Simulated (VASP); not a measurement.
A run of VASP 6.6.1:

INCAR

```
PREC     = Accurate       # precision mode
ENCUT    = 400            # plane-wave cutoff, eV
EDIFF    = 1E-6           # SCF threshold, eV
ISMEAR   = -1             # smearing method
SIGMA    = 0.05           # smearing width, eV
LREAL    = Auto         
LASPH    = T              # aspherical terms in the spheres
NELM     = 120            # most SCF steps
ALGO     = Normal         # electronic algorithm
ISIF     = 2              # what is computed and relaxed
LWAVE    = F              # write WAVECAR
LCHARG   = F              # write CHGCAR
GGA      = PS             # functional
ISYM     = -1           
NBANDS   = 201            # bands
GGA_COMPAT= F
```

The input KPOINTS:

```
explicit points
1
Reciprocal
  0.25000000   0.25000000   0.25000000 1
```

File POSCAR:

```
Cs8Sn8PI23
1.0
   12.3144620000      0.0000000000      0.0000000000
    0.0000000000     12.3144620000      0.0000000000
    0.0000000000      0.0000000000     12.3144620000
Cs Sn I P
8 8 23 1
Direct
    0.9759220000      0.9961540000      0.9768630000
    0.0699810000      0.9822370000      0.5055760000
    0.9948780000      0.4880360000      0.9867040000
    0.0149900000      0.5591710000      0.5002810000
    0.4688500000      0.0442740000      0.9944830000
    0.5140660000      0.9662990000      0.4962350000
    0.4269590000      0.4928200000      0.9898130000
    0.5443330000      0.5060500000      0.5001450000
    0.2549640000      0.2551920000      0.2875220000
    0.2274400000      0.2505000000      0.7232230000
    0.2575150000      0.7506250000      0.2452330000
    0.2571610000      0.7510990000      0.7469880000
    0.7397200000      0.2465790000      0.2490590000
    0.7342520000      0.2465680000      0.7459290000
    0.7561590000      0.7446420000      0.2445030000
    0.7526150000      0.7457810000      0.7494950000
    0.2188280000      0.2428160000      0.9883590000
    0.2512100000      0.7661600000      0.9958240000
    0.2741280000      0.7382750000      0.4960120000
    0.7638240000      0.2569020000      0.9995990000
    0.7150620000      0.2264770000      0.4984560000
    0.7765310000      0.7295370000      0.9971330000
    0.7520590000      0.7583050000      0.4972660000
    0.0272000000      0.2656400000      0.4086330000
    0.9885120000      0.2021700000      0.7290490000
    0.0077240000      0.7871680000      0.2586440000
    0.0056020000      0.7814270000      0.7395660000
    0.5049140000      0.2894270000      0.2333320000
    0.4890210000      0.2859340000      0.7500600000
    0.5089400000      0.7080510000      0.2418220000
    0.5058200000      0.7061520000      0.7526850000
    0.2880500000      0.0013190000      0.2611460000
    0.2896950000      0.9978210000      0.7313710000
    0.2144490000      0.5042860000      0.2340380000
    0.2082910000      0.5012840000      0.7519660000
    0.7165640000      0.9981530000      0.2257350000
    0.7068100000      0.9950690000      0.7687780000
    0.7960610000      0.4952170000      0.2675770000
    0.7867110000      0.4948280000      0.7258300000
    0.2135490000      0.2477930000      0.4935300000
```

Potentials or basis: VASP PAW PBE potentials, release 64 (Cs_sv, Sn_d, I, P).

Launch:

```bash
$ cat potpaw_PBE.64/Cs_sv/POTCAR potpaw_PBE.64/Sn_d/POTCAR potpaw_PBE.64/I/POTCAR potpaw_PBE.64/P/POTCAR > POTCAR
$ mpirun -np 1 vasp_std > vasp.out
```

Hardware: 1 thread of Intel(R) Xeon(R) Platinum 8375C CPU @ 2.90GHz (Ice Lake) (shared host).

Estimate the wall time of this run.

Run time: 6.7 min on 1 thread of Intel(R) Xeon(R) Platinum 8375C CPU @ 2.90GHz (Ice Lake), with other jobs on the host, peak memory 1.1 GiB. Counts: scf iterations 19, k points 1.
